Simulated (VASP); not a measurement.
Input of a VASP 6.6.1 run:

The input INCAR:

```
SYSTEM = SnH2
PREC     = Accurate       ! precision mode
ENCUT    = 500            ! plane-wave cutoff, eV
EDIFF    = 1E-6           ! SCF threshold, eV
ISMEAR   = -1             ! smearing method
SIGMA    = 0.5            ! smearing width, eV
LREAL    = .FALSE.        ! projectors in reciprocal space
LASPH    = .TRUE.         ! aspherical terms in the spheres
NELM     = 120            ! most SCF steps
ALGO     = Normal         ! electronic algorithm
ISIF     = 2              ! what is computed and relaxed
LWAVE    = .FALSE.        ! write WAVECAR
LCHARG   = .FALSE.        ! write CHGCAR
GGA      = PS             ! functional
NBANDS   = 15             ! bands
GGA_COMPAT= .FALSE.
```

Contents of KPOINTS:

```
regular mesh
0
G
  6 6 6
  0 0 0
```

POSCAR

```
SnH2
1.0
    0.0000000000      2.6545080103      2.6545080103
    2.6545080103      0.0000000000      2.6545080103
    2.6545080103      2.6545080103      0.0000000000
Sn H
1 2
Direct
    0.0000000000      0.0000000000      0.0000000000
    0.2500000000      0.2500000000      0.2500000000
    0.7500000000      0.7500000000      0.7500000000
```

Potentials or basis: VASP PAW PBE potentials, release 64 (Sn_d, H).

Command:

```bash
$ cat potpaw_PBE.64/Sn_d/POTCAR potpaw_PBE.64/H/POTCAR > POTCAR
$ mpirun -np 1 vasp_std > vasp.out
```

**Question.** Estimate the pressure.

**Answer.** -1.1 GPa.

**Question.** Predict the band gap on the k mesh.

**Answer.** Zero (bands 8 and 9 overlap by 5.27 eV).

Caveat: so wide a smearing shifts energies and pressures; the structure was generated, so it needn't be the stable form of SnH2; the PAW data sets were made with another functional, which shifts forces and pressure a little; spin-orbit coupling is left out, which moves the levels of the heavy elements.

Timing: the PBEsol single point behind this (3 atoms in its input) needed 9.5 s on one MPI rank of Intel Xeon 8481C. The host was shared with other jobs.
